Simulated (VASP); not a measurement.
# V (Im-3m) in VASP: single point with PBE+D3(BJ)

Aim: the single point of V with PBE+D3(BJ).

Program: VASP 6.6.1. These are calculated values, not measurements. Logs are shortened: lines on timing, memory, paths and dates and some standing lists are left out, and cuts for length are marked.

## Step 1: The cell of the first run

It takes space group Im-3m (No. 229, cubic). Conventional cell: a = 3.029 Å, b = 3.029 Å, c = 3.029 Å, α = 90.00°, β = 90.00°, γ = 90.00°. Within 3.5 Å of V (site symmetry m-3m) lie 14 V at 2.62 to 3.03 Å.

## Step 2: Single point, PBE+D3(BJ)

Contents of INCAR:

```
SYSTEM = V
PREC = Accurate ; ENCUT = 500
EDIFF = 1E-6 ; ISMEAR = -1
SIGMA = 0.02 ; LREAL = .False.
LASPH = .True. ; NELM = 120
ALGO = Normal ; ISIF = 2
LWAVE = .False. ; LCHARG = .False.
GGA = PE ; IVDW = 12
NBANDS = 20 ; GGA_COMPAT = .False.
```

Contents of KPOINTS:

```
Automatic mesh
0
Gamma
  13 13 13
  0 0 0
```

Contents of POSCAR:

```
V
1.0
   -3.0287000000      3.0287000000      3.0287000000
    1.5143500000     -1.5143500000      1.5143500000
    1.5143500000      1.5143500000     -1.5143500000
V
2
Direct
    0.0000000000      0.0000000000      0.0000000000
    0.5000000000      0.0000000000      0.0000000000
```

Potentials or basis: VASP PAW PBE potentials, release 64 (V_sv).

Launch:

```console
cat potpaw_PBE.64/V_sv/POTCAR > POTCAR
mpirun -np 1 vasp_std > vasp.out
```

OUTCAR:

```text
SYSTEM = V
   PREC = Accurate
   ENCUT = 500
   EDIFF = 1E-6
   ISMEAR = -1
   LREAL = .False.
   LASPH = .True.
   NELM = 120
   ISIF = 2
   GGA = PE
   IVDW = 12
 IVDW          = 12

 ion  position               nearest neighbor table
   1  0.000  0.000  0.000-   2 2.62   2 2.62   2 2.62   2 2.62
   2  0.500  0.000  0.000-   1 2.62   1 2.62   1 2.62   1 2.62

  LATTYP: Found a base centered orthorhombic cell.
 ALAT       =     3.0287000000
 B/A-ratio  =     1.4142135624
 C/A-ratio  =     1.4142135624

  Lattice vectors:

 A1 = (   1.5143500000,  -1.5143500000,   1.5143500000)
 A2 = (   1.5143500000,   1.5143500000,  -1.5143500000)
 A3 = (   0.0000000000,   3.0287000000,   3.0287000000)

Analysis of symmetry for initial positions (statically):
=====================================================================
 Subroutine PRICEL returns following result:

  LATTYP: Found a body centered cubic cell.
 ALAT       =     3.0287000000

  Lattice vectors:

 A1 = (  -1.5143500000,   1.5143500000,   1.5143500000)
 A2 = (   1.5143500000,  -1.5143500000,   1.5143500000)
 A3 = (   1.5143500000,   1.5143500000,  -1.5143500000)

   2 primitive cells build up your supercell.

 Routine SETGRP: Setting up the symmetry group for a
 base centered orthorhombic supercell.

 Subroutine GETGRP returns: Found  8 space group operations
 (whereof  8 operations were pure point group operations)
 out of a pool of  8 trial point group operations.

The static configuration has the point symmetry D_2h.

Analysis of symmetry for dynamics (positions and initial velocities):
=====================================================================
 Subroutine PRICEL returns following result:

  LATTYP: Found a body centered cubic cell.
 ALAT       =     3.0287000000

  Lattice vectors:

 A1 = (  -1.5143500000,   1.5143500000,   1.5143500000)
 A2 = (   1.5143500000,  -1.5143500000,   1.5143500000)
 A3 = (   1.5143500000,   1.5143500000,  -1.5143500000)

   2 primitive cells build up your supercell.

 Routine SETGRP: Setting up the symmetry group for a
 base centered orthorhombic supercell.

 Subroutine GETGRP returns: Found  8 space group operations
 (whereof  8 operations were pure point group operations)
 out of a pool of  8 trial point group operations.

The dynamic configuration has the point symmetry D_2h.

 Subroutine INISYM returns: Found  8 space group operations
 (whereof  8 operations are pure point group operations),
 and found     2 'primitive' translations

----------------------------------------------------------------------------------------

                                     Primitive cell

  volume of cell :      13.8912

  direct lattice vectors                    reciprocal lattice vectors
    -1.514350000  1.514350000  1.514350000     0.000000000  0.330174662  0.330174662
     1.514350000 -1.514350000  1.514350000     0.330174662  0.000000000  0.330174662
     1.514350000  1.514350000 -1.514350000     0.330174662  0.330174662  0.000000000

  length of vectors
     2.622931140  2.622931140  2.622931140     0.466937486  0.466937486  0.466937486

  position of ions in fractional coordinates (direct lattice)
     0.000000000  0.000000000  0.000000000

  ion indices of the primitive-cell ions
   primitive index   ion index
                 1           1

----------------------------------------------------------------------------------------

 KPOINTS: Automatic mesh

Automatic generation of k-mesh.
 Grid dimensions read from file:
 generate k-points for:   13   13   13

 Generating k-lattice:

  Cartesian coordinates                     Fractional coordinates (reciprocal lattice)
     0.000000000  0.012699025  0.012699025     0.076923077  0.000000000  0.000000000
     0.025398051  0.000000000  0.025398051     0.000000000  0.076923077  0.000000000
     0.025398051  0.025398051  0.000000000     0.000000000  0.000000000  0.076923077

  Length of vectors
     0.017959134  0.035918268  0.035918268

  Shift w.r.t. Gamma in fractional coordinates (k-lattice)
     0.000000000  0.000000000  0.000000000

 Subroutine IBZKPT returns following result:
 ===========================================

 Found    343 irreducible k-points:

 Following reciprocal coordinates:
            Coordinates               Weight
  0.000000  0.000000  0.000000      1.000000
  0.076923  0.000000  0.000000      2.000000
  0.153846  0.000000  0.000000      2.000000
  0.230769  0.000000  0.000000      2.000000
  0.307692  0.000000  0.000000      2.000000
  0.384615  0.000000  0.000000      2.000000
[... 16 lines left out ...]
  0.076923  0.230769  0.000000      8.000000
  0.153846  0.230769  0.000000      8.000000
 [... further k-points ...]
   k-points           NKPTS =    343   k-points in BZ     NKDIM =    343   number of bands    NBANDS=     20
   number of dos      NEDOS =    301   number of ions     NIONS =      2
   total plane-waves  NPLWV =  16000
   dimension x,y,z NGX =    40 NGY =   20 NGZ =   20
   dimension x,y,z NGXF=    80 NGYF=   40 NGZF=   40
   ions per type =               2
   NGX,Y,Z   is equivalent  to a cutoff of  12.68, 12.68, 12.68 a.u.
   NGXF,Y,Z  is equivalent  to a cutoff of  25.35, 25.35, 25.35 a.u.
 SYSTEM =  V
   PREC   = accura    normal or accurate (medium, high low for compatibility)
   ISTART =      0    job   : 0-new  1-cont  2-samecut
   ICHARG =      2    charge: 1-file 2-atom 10-const
   ISPIN  =      1    spin polarized calculation?
   LNONCOLLINEAR =      F non collinear calculations
   LSORBIT =      F    spin-orbit coupling
   LASPH  =      T    aspherical Exc in radial PAW
   ENCUT  =  500.0 eV  36.75 Ry    6.06 a.u.   9.56  4.78  4.78*2*pi/ulx,y,z
   NELM   =    120;   NELMIN=  2; NELMDL= -5     # of ELM steps
   EDIFF  = 0.1E-05   stopping-criterion for ELM
   LREAL  =      F    real-space projection
   EDIFFG = 0.1E-04   stopping-criterion for IOM
   NSW    =      0    number of steps for IOM
   IBRION =     -1    ionic relax: 0-MD 1-quasi-New 2-CG
   NFREE  =      0    steps in history (QN), initial steepest desc. (CG)
   ISIF   =      2    stress and relaxation
   ISYM   =      2    0-nonsym 1-usesym 2-fastsym
   POTIM  = 0.5000    time-step for ionic-motion
   TEBEG  =    0.0;   TEEND  =   0.0 temperature during run
   PSTRESS=    0.0 pullay stress
   NELECT =      26.0000    total number of electrons
   NUPDOWN=      -1.0000    fix difference up-down
   EMIN   =  10.00;   EMAX   =-10.00  energy-range for DOS
   EFERMI =   0.00;   METHOD = LEGACY
   ISMEAR =    -1;   SIGMA  =   0.02  broadening in eV -4-tet -1-fermi 0-gaus
   EFERMI_NEDOS =   21; number of points for ismear=-14 and -15
   IALGO  =     38    algorithm
   IMIX   =      4    mixing-type and parameters
     AMIX     =   0.40;   BMIX     =  1.00
     AMIX_MAG =   1.60;   BMIX_MAG =  1.00
  volume/ion in A,a.u.               =      13.89        93.74
  Fermi-wavevector in a.u.,A,eV,Ry     =   1.601313  3.026044 34.888125  2.564205
  Thomas-Fermi vector in A             =   2.698311
   LORBIT       =      0    0 simple, 1 ext, 2 COOP (PROOUT), +10 PAW based schemes
   GGA     = PE    functional components
   LHFCALC =     F    Hartree Fock is set to
   AEXX    =    0.0000 exact exchange contribution
   IVDW    =    12    specifies the selected vdW correction
   LEPSILON=     F    determine dielectric tensor
   LRPA    =     F    only Hartree local field effects (RPA)
 non-spin polarized calculation
  energy-cutoff  :      500.00
  volume of cell :       27.78
 maximum number of plane-waves:       724
   NGX = 19   NGY =  9   NGZ =  9

 number of electron      25.9999993 magnetization

 Free energy of the ion-electron system (eV)
  ---------------------------------------------------
  ext. energy  EPLUGINS =         0.00000000
  ---------------------------------------------------
  free energy    TOTEN  =       -17.97120884 eV

  energy without entropy =      -17.96637451  energy(sigma->0) =      -17.96879168

 E-fermi :   9.3212     XC(G=0): -12.7394

 val. band max:        9.3172082403   @ k =   0.0000  -0.3077   0.3077
 cond. band min:       9.3242003719   @ k =  -0.3846   0.3846   0.3846
 fundamental gap:      0.0069921316
 Fermi energy:         9.3211961398

 k-point     1 :       0.0000    0.0000    0.0000
  band No.  band energies     occupation
      1     -54.4362      2.00000
      2     -54.2614      2.00000
      3     -28.6004      2.00000
      4     -28.0405      2.00000
      5     -27.7879      2.00000
      6     -27.7861      2.00000
[... 12 lines left out ...]
     19      11.9995      0.00000
     20      13.2693      0.00000

 k-point     2 :       0.0769    0.0000    0.0000
  band No.  band energies     occupation
      1     -54.4337      2.00000
      2     -54.2640      2.00000
      3     -28.5891      2.00000
      4     -28.0369      2.00000
      5     -27.7984      2.00000
      6     -27.7882      2.00000
[... 12 lines left out ...]
     19      11.9907      0.00000
     20      13.2010      0.00000

 k-point     3 :       0.1538    0.0000    0.0000
  band No.  band energies     occupation
      1     -54.4263      2.00000
      2     -54.2716      2.00000
      3     -28.5556      2.00000
      4     -28.0262      2.00000
      5     -27.8345      2.00000
      6     -27.7993      2.00000
[... 12 lines left out ...]
     19      11.9655      0.00000
     20      13.0048      0.00000

 k-point     4 :       0.2308    0.0000    0.0000
  band No.  band energies     occupation
      1     -54.4145      2.00000
      2     -54.2837      2.00000
      3     -28.5018      2.00000
      4     -28.0089      2.00000
      5     -27.8923      2.00000
      6     -27.8171      2.00000
[... 12 lines left out ...]
     19      11.9275      0.00000
     20      12.7038      0.00000

 k-point     5 :       0.3077    0.0000    0.0000
  band No.  band energies     occupation
      1     -54.3989      2.00000
      2     -54.2996      2.00000
      3     -28.4303      2.00000
      4     -27.9861      2.00000
      5     -27.9679      2.00000
      6     -27.8405      2.00000
[... 12 lines left out ...]
     19      11.8818      0.00000
     20      12.3290      0.00000

 k-point     6 :       0.3846    0.0000    0.0000
  band No.  band energies     occupation
      1     -54.3803      2.00000
      2     -54.3184      2.00000
      3     -28.3450      2.00000
      4     -28.0564      2.00000
      5     -27.9589      2.00000
      6     -27.8681      2.00000
[... 12 lines left out ...]
     19      11.8337      0.00000
     20      11.9129      0.00000

 k-point     7 :       0.4615    0.0000    0.0000
  band No.  band energies     occupation
      1     -54.3600      2.00000
      2     -54.3389      2.00000
      3     -28.2508      2.00000
      4     -28.1527      2.00000
      5     -27.9291      2.00000
      6     -27.8982      2.00000
[... 12 lines left out ...]
     19      11.7482      0.00000
     20      11.7880      0.00000
[... 277 lines left out ...]
 k-point    20 :      -0.2308    0.1538   -0.0000
  band No.  band energies     occupation
      1     -54.4054      2.00000
      2     -54.2549      2.00000
      3     -28.5315      2.00000
      4     -28.0989      2.00000
      5     -27.9341      2.00000
      6     -27.8440      2.00000
[... 12 lines left out ...]
     19      12.2288      0.00000
     20      14.5432      0.00000

 k-point    21 :      -0.1538    0.1538    0.0000
  band No.  band energies     occupation
      1     -54.4077      2.00000
      2     -54.2526      2.00000
      3     -28.5392      2.00000
      4     -28.1045      2.00000
      5     -27.9235      2.00000
      6     -27.8443      2.00000
[... 12 lines left out ...]
     19      12.2569      0.00000
     20      14.6988      0.00000

 k-point    22 :       0.0000    0.2308    0.0000
  band No.  band energies     occupation
      1     -54.3600      2.00000
      2     -54.2617      2.00000
      3     -28.4523      2.00000
      4     -28.1509      2.00000
      5     -28.1190      2.00000
      6     -27.8980      2.00000
[... 12 lines left out ...]
     19      12.1068      0.00000
     20      14.4888      0.00000

 k-point    23 :       0.0769    0.2308    0.0000
  band No.  band energies     occupation
      1     -54.3482      2.00000
      2     -54.2736      2.00000
      3     -28.4325      2.00000
      4     -28.2038      2.00000
      5     -28.0730      2.00000
      6     -27.9132      2.00000
[... 12 lines left out ...]
     19      12.0861      0.00000
     20      13.8292      0.00000

 k-point    24 :       0.1538    0.2308    0.0000
  band No.  band energies     occupation
      1     -54.3342      2.00000
      2     -54.2876      2.00000
      3     -28.4024      2.00000
      4     -28.2597      2.00000
      5     -28.0269      2.00000
      6     -27.9307      2.00000
[... 12 lines left out ...]
     19      12.0538      0.00000
     20      13.2076      0.00000

 [... further k-points ...]

------------------------ aborting loop because EDIFF is reached ----------------------------------------

 Edisp (eV)   -1.31526

 E8    (eV) :    -0.6146

  FORCE on cell =-STRESS in cart. coord.  units (eV):
  Direction    XX          YY          ZZ          XY          YZ          ZX
  --------------------------------------------------------------------------------------
  -------------------------------------------------------------------------------------
  Total      -2.27813    -2.29556    -2.29556     0.00000    -0.03109     0.00000
  in kB    -131.37746  -132.38237  -132.38237     0.00000    -1.79292     0.00000
  external pressure =     -132.05 kB  Pullay stress =        0.00 kB

 VOLUME and BASIS-vectors are now :
 -----------------------------------------------------------------------------
  energy-cutoff  :      500.00
  volume of cell :       27.78
      direct lattice vectors                 reciprocal lattice vectors
    -3.028700000  3.028700000  3.028700000     0.000000000  0.165087331  0.165087331
     1.514350000 -1.514350000  1.514350000     0.330174662  0.000000000  0.330174662
     1.514350000  1.514350000 -1.514350000     0.330174662  0.330174662  0.000000000

 POSITION                                       TOTAL-FORCE (eV/Angst)
 -----------------------------------------------------------------------------------
      0.00000      0.00000      0.00000        -0.000000      0.000000     -0.000000
     -1.51435      1.51435      1.51435         0.000000     -0.000000      0.000000
 -----------------------------------------------------------------------------------
    total drift:                               -0.000000     -0.000000      0.000000

  FREE ENERGIE OF THE ION-ELECTRON SYSTEM (eV)
  ---------------------------------------------------
  free  energy   TOTEN  =       -19.2864674578 eV

  energy  without entropy=      -19.2816331292  energy(sigma->0) =      -19.28405029
```

Wall time 2.1 min (1 thread of Intel Xeon 8481C, shared host); peak memory 0.26 GiB.

Results:

```yaml
Free_energy: -19.2865 eV
Pressure: -13.2 GPa
Band_gap_on_the_k_mesh: zero (bands 13 and 14 overlap by 2.08 eV)
Dispersion_energy_per_atom: -0.658 eV
```

Caveat: the cell stands under tension.
